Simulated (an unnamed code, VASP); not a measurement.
Two plane-wave programs on Nb8N

```
Nb N
1.0
     7.70285    0.00000    0.00000
    -3.85143    6.67086    0.00000
     0.00000    0.00000    3.15560
Nb N
8 1
Cartesian
  4.7257 0.0000 1.5778
  1.4886 2.5783 1.5778
  -2.3628 4.0926 1.5778
  0.0000 4.4472 0.0000
  3.8514 2.2236 0.0000
  2.1337 0.0000 0.0000
  2.7846 4.8230 0.0000
  -1.0668 1.8478 0.0000
  0.0000 0.0000 1.5778
```

Change from the starting cell: species swapped into the Lu8Te type (P-62m, No. 189).

Alike in both runs: task single point; functional PBE; k mesh 3 × 3 × 6; occupations gaussian, width 0.1 eV; collinear spin.

|  | VASP | unnamed code |
| --- | --- | --- |
| version | VASP 6.6.1 | unnamed code |
| potentials or method | VASP PAW PBE potentials, release 64 (Nb_sv, N) | scalar-relativistic, plane waves, PAW |
| plane-wave cutoff (eV) | 520 | 420 |
| valence electrons in the cell | 109 | 109 |

```tsv
	VASP	unnamed code	unnamed code less VASP
gap on the k mesh at the Fermi level (eV)	none	none	-
pressure (GPa)	-8.5	-8.2	+0.29
traceless stress, the component that is largest in VASP (GPa)	3.73	3.73	+0.007
rms of the force components (eV/Å)	0.992	0.995	+0.0026
```

Atom by atom the forces differ by 0.003 eV/Å (rms over components). A gap of «none» marks a metal or a gap that the smearing closes. The unnamed code's warnings: no starting moments, stability check not made.

Run times:

- unnamed code: 60 s of wall time on 1 thread of an Intel Xeon at 2.5 GHz (Skylake/Cascade Lake), started by `dft run input.yaml --threads 1 --pin off --max-ram 2560MiB --backend cpu --events-out ev --progress --plain --runs-dir out`.

Each time is that of a single run on a shared host, so it is rough. A time includes anything else that the run computed. The unnamed code was a development build.
